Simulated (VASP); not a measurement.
# Cd2FeH4O2 (C2/m) in VASP: single point with PBE

Aim: the single point of Cd2FeH4O2 with PBE.

All numbers are computed with VASP 6.6.1; they aren't measurements. Logs are shortened: lines on timing, memory, paths and dates and some standing lists are left out, and cuts for length are marked.

### Step 1. The cell of the first run

Symmetry: C2/m, No. 12, monoclinic system. The conventional cell has a = 7.144 Å, b = 8.277 Å, c = 3.547 Å, α = 90.00°, β = 98.20°, γ = 90.00°. O (site symmetry 2) has 2 H at 0.89 Å within 1.2 Å. Fe (site symmetry 2/m) has 2 O at 2.00 Å and 4 Cd at 2.42 to 2.47 Å and 4 H at 2.65 Å within 2.7 Å. Within 1.2 Å of H (site symmetry 1) lie 1 O at 0.89 Å. Within 2.9 Å of Cd (site symmetry m) lie 2 H at 2.22 Å and 2 Fe at 2.42 to 2.47 Å.

### Step 2. Single point, PBE

Contents of POSCAR:

```
Cd2FeH4O2
1.0
    3.5719060000      4.1384840000      0.0000000000
    3.5719060000     -4.1384840000      0.0000000000
    0.5059400000      0.0000000000     -3.5110010000
O Fe H Cd
2 1 4 2
Direct
    0.2419000000      0.7581000000      0.0000000000
    0.7581000000      0.2419000000      0.0000000000
    0.0000000000      0.0000000000      0.0000000000
    0.3866000000      0.7704000000      0.8558000000
    0.2296000000      0.6134000000      0.1442000000
    0.6134000000      0.2296000000      0.1442000000
    0.7704000000      0.3866000000      0.8558000000
    0.2381000000      0.2381000000      0.4396000000
    0.7619000000      0.7619000000      0.5604000000
```

Contents of INCAR.step1:

```
SYSTEM = Cd2FeH4O2
PREC = Accurate ; ENCUT = 520
EDIFF = 1E-6 ; ISMEAR = -1
SIGMA = 0.1 ; LREAL = .False.
LASPH = .True. ; NELM = 60
ALGO = Normal ; ISIF = 2
LWAVE = .False. ; LCHARG = .True.
LMAXMIX = 4 ; GGA = PE
NBANDS = 34
```

Contents of KPOINTS.step1:

```
Automatic mesh
0
Gamma
  5 5 7
  0 0 0
```

Contents of INCAR.step2:

```
SYSTEM = Cd2FeH4O2
PREC = Accurate ; ENCUT = 520
EDIFF = 1E-6 ; ISMEAR = -5
SIGMA = 0.1 ; LREAL = .False.
LASPH = .True. ; NELM = 60
ALGO = Normal ; ISIF = 2
LWAVE = .False. ; LCHARG = .False.
LMAXMIX = 4 ; GGA = PE
LORBIT = 10 ; NBANDS = 34
NEDOS = 2001 ; ICHARG = 11
```

Contents of KPOINTS.step2:

```
Automatic mesh
0
Gamma
  8 8 11
  0 0 0
```

Potentials or basis: VASP PAW PBE potentials, release 64 (O, Fe, H, Cd).

On the command line:

```console
$ cat potpaw_PBE.64/O/POTCAR potpaw_PBE.64/Fe/POTCAR potpaw_PBE.64/H/POTCAR potpaw_PBE.64/Cd/POTCAR > POTCAR
$ cp INCAR.step1 INCAR
$ cp KPOINTS.step1 KPOINTS
$ mpirun -np 1 vasp_std > vasp.out
$ cp INCAR.step2 INCAR
$ cp KPOINTS.step2 KPOINTS
$ mpirun -np 1 vasp_std > vasp.out
```

OUTCAR:

```text
SYSTEM = Cd2FeH4O2
   PREC = Accurate
   ENCUT = 520
   EDIFF = 1E-6
   ISMEAR = -5
   LREAL = .False.
   LASPH = .True.
   NELM = 60
   ISIF = 2
   GGA = PE
   LORBIT = 10
   ICHARG = 11

 ion  position               nearest neighbor table
   1  0.242  0.758  0.000-   4 0.89   5 0.89   3 2.00
   2  0.758  0.242  0.000-   6 0.89   7 0.89   3 2.00
   3  0.000  0.000  0.000-   1 2.00   2 2.00   9 2.42   8 2.42   9 2.47   8 2.47
   4  0.387  0.770  0.856-   1 0.89   9 2.22
   5  0.230  0.613  0.144-   1 0.89   8 2.22
   6  0.613  0.230  0.144-   2 0.89   8 2.22
   7  0.770  0.387  0.856-   2 0.89   9 2.22
   8  0.238  0.238  0.440-   5 2.22   6 2.22   3 2.42   3 2.47   9 3.37
   9  0.762  0.762  0.560-   4 2.22   7 2.22   3 2.42   3 2.47   8 3.37

  LATTYP: Found a base centered monoclinic cell.
 ALAT       =     7.1438120000
 B/A-ratio  =     1.1586206356
 C/A-ratio  =     0.4965510038
 COS(beta)  =    -0.1426281126

  Lattice vectors:

 A1 = (  -3.5719060000,  -4.1384840000,   0.0000000000)
 A2 = (  -3.5719060000,   4.1384840000,   0.0000000000)
 A3 = (   0.5059400000,   0.0000000000,  -3.5110010000)

Analysis of symmetry for initial positions (statically):
=====================================================================
 Subroutine PRICEL returns:
 Original cell was already a primitive cell.

 Routine SETGRP: Setting up the symmetry group for a
 base centered monoclinic supercell.

 Subroutine GETGRP returns: Found  4 space group operations
 (whereof  4 operations were pure point group operations)
 out of a pool of  4 trial point group operations.

The static configuration has the point symmetry C_2h.

Analysis of symmetry for dynamics (positions and initial velocities):
=====================================================================
 Subroutine PRICEL returns:
 Original cell was already a primitive cell.

 Routine SETGRP: Setting up the symmetry group for a
 base centered monoclinic supercell.

 Subroutine GETGRP returns: Found  4 space group operations
 (whereof  4 operations were pure point group operations)
 out of a pool of  4 trial point group operations.

The dynamic configuration has the point symmetry C_2h.

 Subroutine INISYM returns: Found  4 space group operations
[... 123 lines left out ...]
   PSTRESS=    0.0 pullay stress
   NELECT =      48.0000    total number of electrons
   NUPDOWN=      -1.0000    fix difference up-down
   EMIN   =  10.00;   EMAX   =-10.00  energy-range for DOS
   EFERMI =   0.00;   METHOD = LEGACY
   ISMEAR =    -5;   SIGMA  =   0.10  broadening in eV -4-tet -1-fermi 0-gaus
   EFERMI_NEDOS =   21; number of points for ismear=-14 and -15
   IALGO  =     38    algorithm
   IMIX   =      4    mixing-type and parameters
     AMIX     =   0.40;   BMIX     =  1.00
     AMIX_MAG =   1.60;   BMIX_MAG =  1.00
  volume/ion in A,a.u.               =      11.53        77.83
  Fermi-wavevector in a.u.,A,eV,Ry     =   1.265963  2.392324 21.805559  1.602663
  Thomas-Fermi vector in A             =   2.399189
   LORBIT       =     10    0 simple, 1 ext, 2 COOP (PROOUT), +10 PAW based schemes
   GGA     = PE    functional components
   LHFCALC =     F    Hartree Fock is set to
   AEXX    =    0.0000 exact exchange contribution
   IVDW    =     0    specifies the selected vdW correction
   LEPSILON=     F    determine dielectric tensor
   LRPA    =     F    only Hartree local field effects (RPA)
 non-spin polarized calculation
 Fermi weights with tetrahedron method with Bloechl corrections
  energy-cutoff  :      520.00
  volume of cell :      103.80
 maximum number of plane-waves:      2821
 NGX is ok and might be reduce to    42

 number of electron      47.9999973 magnetization

 Free energy of the ion-electron system (eV)
  ---------------------------------------------------
  ext. energy  EPLUGINS =         0.00000000
  ---------------------------------------------------
  free energy    TOTEN  =       -32.50145870 eV

  energy without entropy =      -32.50145870  energy(sigma->0) =      -32.50145870

 E-fermi :   2.4506     XC(G=0):  -9.7747

 val. band max:        2.4976958230   @ k =   0.2500   0.0000   0.4545
 cond. band min:       2.3904356008   @ k =   0.3750   0.3750   0.0909
 fundamental gap:     -0.1072602221
 Fermi energy:         2.4506051659

 k-point     1 :       0.0000    0.0000    0.0000
  band No.  band energies     occupation
      1     -21.8177      2.00000
      2     -21.7106      2.00000
      3      -9.4948      2.00000
      4      -9.2171      2.00000
      5      -6.9094      2.00000
      6      -6.7122      2.00000
[... 877 lines left out ...]
     33      10.1787      0.00000
     34      11.5735      0.00000

 [... further k-points ...]
[... 5 lines left out ...]
  --------------------------------------------------------------------------------------
  -------------------------------------------------------------------------------------
  Total       14.7495780     13.4554874     15.6560611      0.0000000      0.0000000     10.1875869
  in kB      227.6606265    207.6862603    241.6522486      0.0000000      0.0000000    157.2460189
  external PRESSURE =     225.6663785 kB  Pullay stress =       0.0000000 kB

 VOLUME and BASIS-vectors are now :
 -----------------------------------------------------------------------------
  energy-cutoff  :      520.00
  volume of cell :      103.80
      direct lattice vectors                 reciprocal lattice vectors
     3.571906000  4.138484000  0.000000000     0.139981287  0.120817188  0.020171493
     3.571906000 -4.138484000  0.000000000     0.139981287 -0.120817188  0.020171493
     0.505940000  0.000000000 -3.511001000     0.000000000  0.000000000 -0.284819059

 POSITION                                       TOTAL-FORCE (eV/Angst)
 -----------------------------------------------------------------------------------
      3.57191     -2.13629      0.00000         0.000000     -6.934077      0.000000
      3.57191      2.13629      0.00000         0.000000      6.934077      0.000000
      0.00000      0.00000      0.00000         0.000000     -0.000000      0.000000
      4.56568     -1.58835     -3.00471         3.366219      3.159631      3.431981
      3.08407     -1.58835     -0.50629        -3.366219      3.159631     -3.431981
      3.08407      1.58835     -0.50629        -3.366219     -3.159631     -3.431981
      4.56568      1.58835     -3.00471         3.366219     -3.159631      3.431981
      1.92335      0.00000     -1.54344         0.953737     -0.000000     -0.108756
      5.72640      0.00000     -1.96756        -0.953737     -0.000000      0.108756
 -----------------------------------------------------------------------------------
    total drift:                                0.000000      0.000000      0.000000

  FREE ENERGIE OF THE ION-ELECTRON SYSTEM (eV)
  ---------------------------------------------------
  free  energy   TOTEN  =       -32.5014587015 eV

  energy  without entropy=      -32.5014587015  energy(sigma->0) =      -32.50145870

 total charge

# of ion       s       p       d       tot
------------------------------------------
    1        1.577   3.784   0.000   5.361
    2        1.577   3.784   0.000   5.361
    3        0.368   0.387   6.563   7.318
    4        0.715   0.213   0.000   0.928
    5        0.715   0.213   0.000   0.928
    6        0.715   0.213   0.000   0.928
    7        0.715   0.213   0.000   0.928
    8        0.701   0.255   9.486  10.442
    9        0.701   0.255   9.486  10.442
--------------------------------------------------
tot          7.783   9.320  25.536  42.638
```

Run time: 8.7 min. Hardware: 1 thread of Intel Xeon Platinum 8488C (Sapphire Rapids), shared host; peak memory 0.71 GiB.

Results:

| Property | Result |
| --- | --- |
| Valence electrons inside the program's atomic spheres | O 5.36; Fe 7.32; H 0.93; Cd 10.44 |

Levels at points of the mesh, in eV from the Fermi level:
```
           k point  band 21  band 22  band 23  band 24  band 25  band 26  band 27  band 28
(0.00, 0.00, 0.00)    -1.68    -0.55    -0.31    -0.16    -0.01     2.22     2.77     3.78
(0.50, 0.00, 0.00)    -0.86    -0.69    -0.31    -0.18     0.73     1.70     2.28     2.58
(0.50, 0.50, 0.00)    -1.93    -0.84    -0.80    -0.33    -0.19     0.18     1.81     4.63
```

Caveat: the run has no spin polarisation. Spin polarisation is off, so any magnetic state and its effect on volume and gap are missing.
